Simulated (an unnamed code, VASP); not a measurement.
## Cd3HgTe4 in VASP and in the unnamed code

```
Cd Hg Te
1.0
     4.37776    0.00000    0.00000
     0.00000    4.37776    0.00000
     0.00000    0.00000   12.38217
Cd Hg Te
3 1 4
Direct
  0.50000 0.50000 0.25000
  0.00000 0.00000 0.50000
  0.50000 0.50000 0.75000
  0.00000 0.00000 0.00000
  0.50000 0.00000 0.37500
  0.00000 0.50000 0.62500
  0.50000 0.00000 0.87500
  0.00000 0.50000 0.12500
```

Alike in both runs: task relaxation of cell and atoms; functional PBE; k mesh 4 × 4 × 2; occupations gaussian, width 0.1 eV; no spin polarisation.

```csv
,VASP,unnamed code
version,VASP 6.6.1,unnamed code
potentials or method,"VASP PAW PBE potentials, release 64 (Cd, Hg, Te), cutoff 600 eV","scalar-relativistic, plane waves, PAW"
valence electrons in the cell,72,144
```

The unnamed code gave:

| Item | Value |
| --- | --- |
| gap on the k mesh at the Fermi level, each at its own relaxed structure (eV) | 0.17 |
| relaxed volume (Å³/atom) | 36.35 |
| relaxed cell length with the largest relative difference (Å) | 13.143 |

Question: Estimate VASP's values.

Answer: gap on the k mesh at the Fermi level, each at its own relaxed structure (eV): 0.17; relaxed volume (Å³/atom): 36.45; relaxed cell length with the largest relative difference (Å): 13.243.

VASP's potentials hold 72 valence electrons a cell and the unnamed code's 144, so a difference there can come from the potentials and not from the codes.

Spin-orbit coupling is off throughout. Noted on VASP's run: the volume moved by over 15 %.

Cost of the runs:

|  | VASP | unnamed code |
| --- | --- | --- |
| wall time | not given | 89 s |
| run on | 1 core | 1 thread |
| processor | Intel Xeon 6975P-C (Granite Rapids) | Arm Neoverse V2 |
| launch command | `mpirun -np 1 vasp_std > vasp.out` | `dft run input.yaml --threads 1 --pin off --max-ram 2560MiB --backend cpu --events-out ev --progress --plain --runs-dir out` |

Each run was timed once on a host shared with other jobs, which can slow it. The unnamed code's time covers its whole relaxation, of 5 steps. The unnamed code was a development build.
